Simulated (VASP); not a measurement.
As3I:

```
As I
1.0
     4.91085    0.00000    0.00000
     0.00000    4.91085    0.00000
     0.00000    0.00000    3.70004
As I
3 1
Direct
  0.00000 0.50000 0.50000
  0.50000 0.00000 0.50000
  0.50000 0.50000 0.00000
  0.00000 0.00000 0.00000
```

| Property | Result |
| --- | --- |
| Program | VASP 6.6.1 |
| Task | relaxation of cell and atoms |
| Functional | PBE |
| Potentials or basis | VASP PAW PBE potentials, release 64 (As, I) |
| Cutoff | 600 eV |
| k mesh | 4 × 4 × 6 |
| Occupations | gaussian, width 0.1 eV |
| Spin | no spin polarisation |

At the start: pressure 0.2 GPa; volume 22.31 Å³/atom.

How do energy, volume and symmetry change on relaxing?

Over 4 steps the energy falls by 4.4 meV/atom and the volume is 22.44 Å³/atom (+0.6 %); space group P4/mmm (No. 123, to 0.1 Å) before and after.

Step by step:
```tsv
step	energy change (eV)	largest force (eV/Å)	pressure (GPa)	volume (Å³)
1	0.0000	0.0000	0.19	89.23
2	-0.0151	0.0000	-0.08	89.56
3	-0.0175	0.0000	-0.15	89.73
4	-0.0176	0.0000	-0.17	89.77
```

Final structure:
```yaml
crystal:
  lattice:
    - [4.97716, 0.00000, 0.00000]
    - [0.00000, 4.97716, 0.00000]
    - [0.00000, 0.00000, 3.62395]
  atoms:
    - { symbol: As, position: [0.00000, 0.50000, 0.50000] }
    - { symbol: As, position: [0.50000, 0.00000, 0.50000] }
    - { symbol: As, position: [0.50000, 0.50000, 0.00000] }
    - { symbol: I, position: [0.00000, 0.00000, 0.00000] }
```

Run time: the PBE cell relaxation behind this (4 atoms in its input) needed 81 s (wall time) on one MPI rank of Intel Xeon Platinum 8488C (Sapphire Rapids). Command: `mpirun -np 1 vasp_std > vasp.out`. The host was shared with other jobs, which can slow a run.
